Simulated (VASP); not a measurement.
# As in VASP: single point with PBE+D3(BJ)

Aim: the single point of As with PBE+D3(BJ).

Everything below comes from runs of VASP 6.6.1. Logs are shortened: lines on timing, memory, paths and dates and some standing lists are left out, and cuts for length are marked.

**1. The cell of the first run**

The cell holds a sheet with vacuum, 2 atoms: a = 3.600 Å, b = 3.600 Å, c = 15.400 Å, α = 90.00°, β = 90.00°, γ = 120.00°.

**2. Single point, PBE+D3(BJ)**

Contents of INCAR:

```
SYSTEM = As
  ALGO = Normal
  DIPOL = 0.5 0.5 0.500
  EDIFF = 1E-6
  ENCUT = 400
  GGA = PE
  GGA_COMPAT = .FALSE.
  IDIPOL = 3
  ISIF = 2
  ISMEAR = 0
  IVDW = 12
  LASPH = .TRUE.
  LCHARG = .FALSE.
  LDIPOL = .TRUE.
  LREAL = .FALSE.
  LWAVE = .FALSE.
  NBANDS = 12
  NELM = 120
  NELMDL = -8
  PREC = Accurate
  SIGMA = 0.03
```

Contents of KPOINTS:

```
k-points
0
G
  12 12 1
  0 0 0
```

Contents of POSCAR:

```
As
1.0
    3.6000000000      0.0000000000      0.0000000000
   -1.8000000000      3.1176914536      0.0000000000
    0.0000000000      0.0000000000     15.4000000000
As
2
Direct
    0.3333330000      0.6666670000      0.4545454545
    0.6666670000      0.3333330000      0.5454545455
```

Potentials or basis: VASP PAW PBE potentials, release 64 (As).

Started as:

```
cat potpaw_PBE.64/As/POTCAR > POTCAR
mpirun -np 1 vasp_std > vasp.out
```

OUTCAR:

```text
SYSTEM = As
   EDIFF = 1E-6
   ENCUT = 400
   GGA = PE
   ISIF = 2
   ISMEAR = 0
   IVDW = 12
   LASPH = .TRUE.
   LREAL = .FALSE.
   NELM = 120
   NELMDL = -8
   PREC = Accurate
 IVDW          = 12

 ion  position               nearest neighbor table
   1  0.333  0.667  0.455-   2 2.51   2 2.51   2 2.51
   2  0.667  0.333  0.545-   1 2.51   1 2.51   1 2.51

  LATTYP: Found a hexagonal cell.
 ALAT       =     3.6000000000
 C/A-ratio  =     4.2777777778

  Lattice vectors:

 A1 = (   3.6000000000,   0.0000000000,   0.0000000000)
 A2 = (  -1.8000000000,   3.1176914536,   0.0000000000)
 A3 = (   0.0000000000,   0.0000000000,  15.4000000000)

Analysis of symmetry for initial positions (statically):
=====================================================================
 Subroutine PRICEL returns:
 Original cell was already a primitive cell.

 Routine SETGRP: Setting up the symmetry group for a
 hexagonal supercell.

 Subroutine GETGRP returns: Found 12 space group operations
 (whereof 12 operations were pure point group operations)
 out of a pool of 24 trial point group operations.

The static configuration has the point symmetry D_3d.

Analysis of symmetry for dynamics (positions and initial velocities):
=====================================================================
 Subroutine PRICEL returns:
 Original cell was already a primitive cell.

 Routine SETGRP: Setting up the symmetry group for a
 hexagonal supercell.

 Subroutine GETGRP returns: Found 12 space group operations
 (whereof 12 operations were pure point group operations)
 out of a pool of 24 trial point group operations.

The dynamic configuration has the point symmetry D_3d.

 Subroutine INISYM returns: Found 12 space group operations
 (whereof 12 operations are pure point group operations),
 and found     1 'primitive' translations

----------------------------------------------------------------------------------------

                                     Primitive cell

  volume of cell :     172.8448

  direct lattice vectors                    reciprocal lattice vectors
     3.600000000  0.000000000  0.000000000     0.277777778  0.160375075  0.000000000
    -1.800000000  3.117691454  0.000000000     0.000000000  0.320750150  0.000000000
     0.000000000  0.000000000 15.400000000     0.000000000  0.000000000  0.064935065

  length of vectors
     3.600000000  3.600000000 15.400000000     0.320750150  0.320750150  0.064935065

  position of ions in fractional coordinates (direct lattice)
     0.333333000  0.666667000  0.454545454
     0.666667000  0.333333000  0.545454546

  ion indices of the primitive-cell ions
[... 88 lines left out ...]
     AMIX     =   0.40;   BMIX     =  1.00
     AMIX_MAG =   1.60;   BMIX_MAG =  1.00
  volume/ion in A,a.u.               =      86.42       583.21
  Fermi-wavevector in a.u.,A,eV,Ry     =   0.633173  1.196524  5.454693  0.400909
  Thomas-Fermi vector in A             =   1.696740
   LORBIT       =      0    0 simple, 1 ext, 2 COOP (PROOUT), +10 PAW based schemes
   GGA     = PE    functional components
   LHFCALC =     F    Hartree Fock is set to
   AEXX    =    0.0000 exact exchange contribution
   IVDW    =    12    specifies the selected vdW correction
   LEPSILON=     F    determine dielectric tensor
   LRPA    =     F    only Hartree local field effects (RPA)
 non-spin polarized calculation
 Gauss-broadening in eV      SIGMA  =   0.03
  energy-cutoff  :      400.00
  volume of cell :      172.84
 maximum number of plane-waves:      3166
 NGX is ok and might be reduce to    24

 number of electron      10.0000000 magnetization

 number of electron       9.9999998 magnetization

 dipolmoment           0.000000      0.000000     -0.000000 electrons x Angstroem

 Free energy of the ion-electron system (eV)
  ---------------------------------------------------
  ext. energy  EPLUGINS =         0.00000000
  ---------------------------------------------------
  free energy    TOTEN  =        -9.33302820 eV

  energy without entropy =       -9.33302820  energy(sigma->0) =       -9.33302820

 E-fermi :  -2.7394     XC(G=0):  -3.3832

 val. band max:       -2.8864701309   @ k =   0.0000   0.0000   0.0000
 cond. band min:      -1.2955349334   @ k =   0.3333   0.0000   0.0000
 fundamental gap:      1.5909351975
 Fermi energy:        -2.7393586574

 k-point     1 :       0.0000    0.0000    0.0000
  band No.  band energies     occupation
      1     -16.3858      2.00000
      2     -10.0962      2.00000
      3      -3.4812      2.00000
      4      -2.8865      2.00000
      5      -2.8865      2.00000
      6      -0.9368      0.00000
      7       0.6006      0.00000
      8       0.6006      0.00000
      9       2.0218      0.00000
     10       2.0814      0.00000
     11       3.6074      0.00000
     12       4.6087      0.00000
[... 256 lines left out ...]
 k-point    19 :       0.3333    0.3333    0.0000
  band No.  band energies     occupation
      1     -12.8382      2.00000
      2     -12.8382      2.00000
      3      -7.2641      2.00000
      4      -4.8970      2.00000
      5      -4.8970      2.00000
      6      -0.9211      0.00000
      7       1.6434      0.00000
      8       1.6434      0.00000
      9       5.1642      0.00000
     10       6.0181      0.00000
     11       6.0181      0.00000
     12       6.8043      0.00000

------------------------ aborting loop because EDIFF is reached ----------------------------------------

 vacuum level on the upper side and lower side of the slab       (xc-potential included)        -0.116        -0.116

 Edisp (eV)   -0.41799

 E8    (eV) :    -0.1892

  FORCE on cell =-STRESS in cart. coord.  units (eV):
  Direction    XX          YY          ZZ          XY          YZ          ZX
  --------------------------------------------------------------------------------------
  -------------------------------------------------------------------------------------
  Total      -0.34908    -0.34908    -0.06651     0.00000    -0.00000     0.00000
  in kB      -3.23581    -3.23581    -0.61652     0.00000    -0.00000     0.00000
  external pressure =       -2.36 kB  Pullay stress =        0.00 kB

 VOLUME and BASIS-vectors are now :
 -----------------------------------------------------------------------------
  energy-cutoff  :      400.00
  volume of cell :      172.84
      direct lattice vectors                 reciprocal lattice vectors
     3.600000000  0.000000000  0.000000000     0.277777778  0.160375075  0.000000000
    -1.800000000  3.117691454  0.000000000     0.000000000  0.320750150  0.000000000
     0.000000000  0.000000000 15.400000000     0.000000000  0.000000000  0.064935065

 POSITION                                       TOTAL-FORCE (eV/Angst)
 -----------------------------------------------------------------------------------
     -0.00000      2.07846      7.00000         0.000000      0.000000      0.038333
      1.80000      1.03923      8.40000        -0.000000     -0.000000     -0.038333
 -----------------------------------------------------------------------------------
    total drift:                               -0.000000      0.000000      0.000000

  FREE ENERGIE OF THE ION-ELECTRON SYSTEM (eV)
  ---------------------------------------------------
  free  energy   TOTEN  =        -9.7510188214 eV

  energy  without entropy=       -9.7510188214  energy(sigma->0) =       -9.75101882

 vacuum level on the upper side and lower side of the slab         2.336         2.336
```

Run time: 49 s. Hardware: 1 thread of Intel Xeon (Emerald Rapids), shared host; peak memory 0.22 GiB.

Results:

```
Free energy                : -9.7510 eV
Largest force              : 0.038 eV/Å
Band gap on the k mesh     : 1.59 eV (least direct gap 1.95 eV)
Dispersion energy per atom : -0.209 eV
```

Forces in eV/Å, atoms in the order of the input:
```
As   0.000  0.000  0.038
As   0.000  0.000 -0.038
```

Levels at points of the mesh, in eV from the valence-band top:
| k point | band 1 | band 2 | band 3 | band 4 | band 5 | band 6 | band 7 | band 8 | band 9 | band 10 |
| --- | --- | --- | --- | --- | --- | --- | --- | --- | --- | --- |
| (0.00, 0.00, 0.00) | -13.50 | -7.21 | -0.59 | 0.00 | 0.00 | 1.95 | 3.49 | 3.49 | 4.91 | 4.97 |
| (0.50, 0.00, 0.00) | -11.06 | -9.13 | -3.43 | -1.88 | -1.60 | 1.96 | 3.10 | 4.49 | 6.24 | 8.27 |
